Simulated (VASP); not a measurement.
# Ti2C (Cm) in VASP: electric field gradients with r2SCAN

Aim: the electric field gradients of Ti2C with r2SCAN.

Everything below comes from runs of VASP 6.6.1. Logs are shortened: lines on timing, memory, paths and dates and some standing lists are left out, and cuts for length are marked.

**1. The cell of the first run**

It takes space group Cm (No. 8, monoclinic). The conventional cell has a = 5.337 Å, b = 3.081 Å, c = 5.132 Å, α = 90.00°, β = 110.28°, γ = 90.00°. Ti (site symmetry m) has 1 C at 1.23 Å within 1.6 Å. Ti (site symmetry m) has 3 C at 2.13 to 2.56 Å and 2 Ti at 2.61 Å within 2.8 Å. Within 1.6 Å of C (site symmetry m) lie 1 Ti at 1.23 Å.

**2. Electric field gradients, r2SCAN (shortest bond scaled by 0.58)**

The input, POSCAR:

```
Ti2C
1.0
    1.5406981810      0.8895225095      4.8137698526
   -1.5406981810      0.8895225095      4.8137698526
    0.0000000000     -1.7790450190      4.8137698526
Ti C
2 1
Direct
    0.0889432857      0.2989432857      0.2989432857
    0.7545021700      0.7545021700      0.7545021700
    0.6565545443      0.4465545443      0.4465545443
```

The input, INCAR.step1:

```
PREC = Accurate
ENCUT = 520
ISMEAR = -1
SIGMA = 0.05
LREAL = F
LASPH = T
NELM = 80
NBANDS = 21
GGA = PE
ALGO = Normal
EDIFF = 1E-4
LWAVE = T
LCHARG = F
```

The input, INCAR.step2:

```
PREC = Accurate
ENCUT = 520
EDIFF = 1E-8
ISMEAR = -1
SIGMA = 0.05
LREAL = F
LASPH = T
NELM = 80
ALGO = Normal
ISIF = 2
LWAVE = F
LCHARG = F
METAGGA = R2SCAN
LMIXTAU = T
LEFG = T
NBANDS = 21
ISTART = 1
```

The input, KPOINTS:

```
regular mesh
0
Gamma
  11 11 11
```

Potentials or basis: VASP PAW PBE potentials, release 64 (Ti_sv, C).

On the command line:

```console
$ cat potpaw_PBE.64/Ti_sv/POTCAR potpaw_PBE.64/C/POTCAR > POTCAR
$ cp INCAR.step1 INCAR
$ mpirun -np 1 vasp_std > vasp.out
$ cp INCAR.step2 INCAR
$ mpirun -np 1 vasp_std > vasp.out
```

OUTCAR:

```text
PREC = Accurate
   ENCUT = 520
   EDIFF = 1E-8
   ISMEAR = -1
   LREAL = F
   LASPH = T
   NELM = 80
   ISIF = 2
   METAGGA = R2SCAN
   ISTART = 1

 ion  position               nearest neighbor table
   1  0.089  0.299  0.299-   3 1.23   3 2.34   3 2.34   2 2.61   2 2.61
   2  0.755  0.755  0.755-   3 2.13   3 2.13   1 2.61   1 2.61
   3  0.657  0.447  0.447-   1 1.23   2 2.13   2 2.13   1 2.34   1 2.34

 -----------------------------------------------------------------------------
|                                                                             |
|           W    W    AA    RRRRR   N    N  II  N    N   GGGG   !!!           |
|           W    W   A  A   R    R  NN   N  II  NN   N  G    G  !!!           |
|           W    W  A    A  R    R  N N  N  II  N N  N  G       !!!           |
|           W WW W  AAAAAA  RRRRR   N  N N  II  N  N N  G  GGG   !            |
|           WW  WW  A    A  R   R   N   NN  II  N   NN  G    G                |
|           W    W  A    A  R    R  N    N  II  N    N   GGGG   !!!           |
|                                                                             |
|     The distance between some ions is very small. Please check the          |
|     nearest-neighbor list in the OUTCAR file.                               |
|     I HOPE YOU KNOW WHAT YOU ARE DOING!                                     |
|                                                                             |
 -----------------------------------------------------------------------------

  LATTYP: Found a trigonal (rhomboedric) cell.
 ALAT       =     5.1319958470
 COS(alpha) =     0.8197428324

  Lattice vectors:

 A1 = (   1.5406981810,   0.8895225095,   4.8137698526)
 A2 = (  -1.5406981810,   0.8895225095,   4.8137698526)
 A3 = (   0.0000000000,  -1.7790450190,   4.8137698526)

Analysis of symmetry for initial positions (statically):
=====================================================================
 Subroutine PRICEL returns:
 Original cell was already a primitive cell.

 Routine SETGRP: Setting up the symmetry group for a
 trigonal (rhombohedral) supercell.

 Subroutine GETGRP returns: Found  2 space group operations
 (whereof  2 operations were pure point group operations)
 out of a pool of 12 trial point group operations.

The static configuration has the point symmetry C_1h.

Analysis of symmetry for dynamics (positions and initial velocities):
=====================================================================
 Subroutine PRICEL returns:
 Original cell was already a primitive cell.

 Routine SETGRP: Setting up the symmetry group for a
 trigonal (rhombohedral) supercell.

 Subroutine GETGRP returns: Found  2 space group operations
 (whereof  2 operations were pure point group operations)
 out of a pool of 12 trial point group operations.

The dynamic configuration has the point symmetry C_1h.

 Subroutine INISYM returns: Found  2 space group operations
 (whereof  2 operations are pure point group operations),
 and found     1 'primitive' translations

----------------------------------------------------------------------------------------

                                     Primitive cell

  volume of cell :      39.5832

  direct lattice vectors                    reciprocal lattice vectors
     1.540698181  0.889522510  4.813769853     0.324528195  0.187366441  0.069245798
    -1.540698181  0.889522510  4.813769853    -0.324528195  0.187366441  0.069245798
     0.000000000 -1.779045019  4.813769853     0.000000000 -0.374732882  0.069245798

  length of vectors
     5.131995847  5.131995847  5.131995847     0.381077044  0.381077044  0.381077044

  position of ions in fractional coordinates (direct lattice)
     0.088943286  0.298943286  0.298943286
     0.754502170  0.754502170  0.754502170
     0.656554544  0.446554544  0.446554544

  ion indices of the primitive-cell ions
   primitive index   ion index
                 1           1
                 2           2
                 3           3
[... 59 lines left out ...]
   ions per type =               2   1
   NGX,Y,Z   is equivalent  to a cutoff of  12.96, 12.96, 12.96 a.u.
   NGXF,Y,Z  is equivalent  to a cutoff of  25.92, 25.92, 25.92 a.u.
 SYSTEM =  unknown system
   PREC   = accura    normal or accurate (medium, high low for compatibility)
   ISTART =      1    job   : 0-new  1-cont  2-samecut
   ICHARG =      0    charge: 1-file 2-atom 10-const
   ISPIN  =      1    spin polarized calculation?
   LNONCOLLINEAR =      F non collinear calculations
   LSORBIT =      F    spin-orbit coupling
   LASPH  =      T    aspherical Exc in radial PAW
   ENCUT  =  520.0 eV  38.22 Ry    6.18 a.u.   9.54  9.54  9.54*2*pi/ulx,y,z
   NELM   =     80;   NELMIN=  2; NELMDL=  0     # of ELM steps
   EDIFF  = 0.1E-07   stopping-criterion for ELM
   LREAL  =      F    real-space projection
   EDIFFG = 0.1E-06   stopping-criterion for IOM
   NSW    =      0    number of steps for IOM
   IBRION =     -1    ionic relax: 0-MD 1-quasi-New 2-CG
   NFREE  =      0    steps in history (QN), initial steepest desc. (CG)
   ISIF   =      2    stress and relaxation
   ISYM   =      2    0-nonsym 1-usesym 2-fastsym
   POTIM  = 0.5000    time-step for ionic-motion
   TEBEG  =    0.0;   TEEND  =   0.0 temperature during run
   PSTRESS=    0.0 pullay stress
   NELECT =      28.0000    total number of electrons
   NUPDOWN=      -1.0000    fix difference up-down
   EMIN   =  10.00;   EMAX   =-10.00  energy-range for DOS
   EFERMI =   0.00;   METHOD = LEGACY
   ISMEAR =    -1;   SIGMA  =   0.05  broadening in eV -4-tet -1-fermi 0-gaus
   EFERMI_NEDOS =   21; number of points for ismear=-14 and -15
   IALGO  =     38    algorithm
   IMIX   =      4    mixing-type and parameters
     AMIX     =   0.40;   BMIX     =  1.00
     AMIX_MAG =   1.60;   BMIX_MAG =  1.00
  volume/ion in A,a.u.               =      13.19        89.04
  Fermi-wavevector in a.u.,A,eV,Ry     =   1.458670  2.756487 28.949376  2.127719
  Thomas-Fermi vector in A             =   2.575328
   LORBIT       =      0    0 simple, 1 ext, 2 COOP (PROOUT), +10 PAW based schemes
   METAGGA = R2SCAN    functional components
   LHFCALC =     F    Hartree Fock is set to
   AEXX    =    0.0000 exact exchange contribution
   IVDW    =     0    specifies the selected vdW correction
   LEPSILON=     F    determine dielectric tensor
   LRPA    =     F    only Hartree local field effects (RPA)
 non-spin polarized calculation
  energy-cutoff  :      520.00
  volume of cell :       39.58
 maximum number of plane-waves:      1081
 NGX is ok and might be reduce to    40
   NGX = 19   NGY = 19   NGZ = 19

 number of electron      28.0000003 magnetization

 Free energy of the ion-electron system (eV)
  ---------------------------------------------------
  ext. energy  EPLUGINS =         0.00000000
  ---------------------------------------------------
  free energy    TOTEN  =       -24.65864470 eV

  energy without entropy =      -24.64391481  energy(sigma->0) =      -24.65127975

 E-fermi :   8.1557     XC(G=0): -12.3631

 val. band max:        8.1552886854   @ k =  -0.2727   0.1818   0.0000
 cond. band min:       8.1580917941   @ k =   0.0909  -0.2727  -0.4545
 fundamental gap:      0.0028031087
 Fermi energy:         8.1557101202

 k-point     1 :       0.0000    0.0000    0.0000
  band No.  band energies     occupation
      1     -51.0627      2.00000
      2     -50.4734      2.00000
      3     -27.2530      2.00000
      4     -26.3265      2.00000
      5     -26.1657      2.00000
      6     -26.0095      2.00000
[... 565 lines left out ...]
     20      12.8130      0.00000
     21      14.5039      0.00000

 [... further k-points ...]

------------------------ aborting loop because EDIFF is reached ----------------------------------------

  FORCE on cell =-STRESS in cart. coord.  units (eV):
  Direction    XX          YY          ZZ          XY          YZ          ZX
  --------------------------------------------------------------------------------------
  -------------------------------------------------------------------------------------
  Total       32.1389796     11.1398714     21.4711637     18.1857611     14.1351984     24.4828548
  in kB     1300.8630570    450.8994196    869.0706451    736.0901022    572.1388081    990.9723884
  external PRESSURE =     873.6110406 kB  Pullay stress =       0.0000000 kB

 VOLUME and BASIS-vectors are now :
 -----------------------------------------------------------------------------
  energy-cutoff  :      520.00
  volume of cell :       39.58
      direct lattice vectors                 reciprocal lattice vectors
     1.540698181  0.889522510  4.813769853     0.324528195  0.187366441  0.069245798
    -1.540698181  0.889522510  4.813769853    -0.324528195  0.187366441  0.069245798
     0.000000000 -1.779045019  4.813769853     0.000000000 -0.374732882  0.069245798

 POSITION                                       TOTAL-FORCE (eV/Angst)
 -----------------------------------------------------------------------------------
     -0.32355     -0.18680      3.30624        37.667007     21.747057     29.674977
      0.00000      0.00000     10.89600        -0.186973     -0.107949     -2.306143
      0.32355      0.18680      7.45972       -37.480033    -21.639107    -27.368834
 -----------------------------------------------------------------------------------
    total drift:                                0.000091      0.000052     -0.000649

  FREE ENERGIE OF THE ION-ELECTRON SYSTEM (eV)
  ---------------------------------------------------
  free  energy   TOTEN  =       -24.6586446992 eV

  energy  without entropy=      -24.6439148085  energy(sigma->0) =      -24.65127975

 Electric field gradients (V/A^2)
---------------------------------------------------------------------
 ion       V_xx      V_yy      V_zz      V_xy      V_xz      V_yz
---------------------------------------------------------------------
   1      32.882   -26.883    -5.999    51.758    73.237    42.283
   2       7.942    -4.634    -3.308    10.891    15.789     9.116
   3      20.100   -15.062    -5.038    30.451    38.292    22.108
---------------------------------------------------------------------

 Electric field gradients after diagonalization (V/A^2)
 (convention: |V_zz| > |V_xx| > |V_yy|)
----------------------------------------------------------------------
 ion       V_xx      V_yy      V_zz     asymmetry (V_yy - V_xx)/ V_zz
----------------------------------------------------------------------
   1     -62.906   -56.765   119.671       0.051
   2     -14.770   -10.922    25.692       0.150
   3     -32.783   -32.643    65.427       0.002
----------------------------------------------------------------------

           NMR quadrupolar parameters

 Cq : quadrupolar parameter    Cq=e*Q*V_zz/h
 eta: asymmetry parameters     (V_yy - V_xx)/ V_zz
 Q  : nuclear electric quadrupole moment in mb (millibarn)
----------------------------------------------------------------------
 ion       Cq(MHz)       eta       Q (mb)
----------------------------------------------------------------------
   1       0.289       0.051       1.000
   2       0.062       0.150       1.000
   3       0.158       0.002       1.000
----------------------------------------------------------------------
```

Run time: 24 min. Hardware: 1 thread of Intel Xeon 6975P-C (Granite Rapids), shared host; peak memory 0.47 GiB.

What came out:

```
Free energy                             : -24.6586 eV
Pressure                                : 87.4 GPa
Largest force                           : 52.653 eV/Å
Band gap on the k mesh                  : zero (bands 14 and 15 overlap by 0.08 eV)
Largest electric field gradient by atom : Ti +119.7, +25.7; C +65.4 V/Å²
```

Forces on the atoms (eV/Å):
```
Ti   37.667  21.747  29.675
Ti   -0.187  -0.108  -2.306
C   -37.480 -21.639 -27.369
```

Electric field gradients, principal values (V/Å²):
```tsv
atom	least	middle	greatest (by size)
1 Ti	-56.765	-62.906	119.671
2 Ti	-10.922	-14.770	25.692
3 C	-32.643	-32.783	65.427
```

Caveat: the cell differs from its parent crystal (shortest bond scaled by 0.58); atoms lie so close that the PAW spheres overlap strongly, which falsifies energies and pressures; the cell stands under pressure; without QUAD_EFG the Cq values of the log hold for a quadrupole moment of 1 mb, not for the nuclei; the PAW data sets were made with another functional, which shifts forces and pressure a little.
